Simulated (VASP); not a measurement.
Write the native input for VASP 6.6.1 that does the following.

* Task: single point
* Functional: PBEsol
* Potentials or basis: VASP PAW PBE potentials, release 64 (Mg, S)
* Cutoff: 600 eV
* k mesh: 6 × 6 × 6
* Occupations: gaussian, width 0.02 eV
* Spin: no spin polarisation
* Dipole correction: no
* Further INCAR settings: ALGO = Normal; EDIFF = 1e-06; NBANDS = 11

The structure of MgS lies in POSCAR:

```
MgS
1.0
   -0.0215934170      2.5760946497      2.5760946497
    2.5760946497     -0.0215934170      2.5760946497
    2.5760946497      2.5760946497     -0.0215934170
Mg S
1 1
Direct
    0.0000000000      0.0000000000      0.0000000000
    0.5000000000      0.5000000000      0.5000000000
```

This cell differs from its parent crystal: strained cell.

The input as run:

INCAR

```
  PREC = Accurate
  ENCUT = 600
  EDIFF = 1E-6
  ISMEAR = 0
  SIGMA = 0.02
  LREAL = F
  LASPH = T
  NELM = 120
  ALGO = Normal
  ISIF = 2
  LWAVE = F
  LCHARG = T
  GGA = PS
  LELF = T
  LVHAR = T
  NBANDS = 11
  GGA_COMPAT = F
```

KPOINTS

```
regular mesh
0
Gamma
  6 6 6
```

Potentials or basis: VASP PAW PBE potentials, release 64 (Mg, S).

Run with:

```bash
$ cat potpaw_PBE.64/Mg/POTCAR potpaw_PBE.64/S/POTCAR > POTCAR
$ mpirun -np 1 vasp_std > vasp.out
```

It gave:

```
Pressure               : 0.2 GPa
Band gap on the k mesh : 2.66 eV (least direct gap 3.65 eV)
```

Caveat: the cell differs from its parent crystal (strained cell); the PAW data sets were made with another functional, which shifts forces and pressure a little.

Wall time 11 s on 1 thread of Intel Xeon 8481C (shared host), peak memory 0.17 GiB.
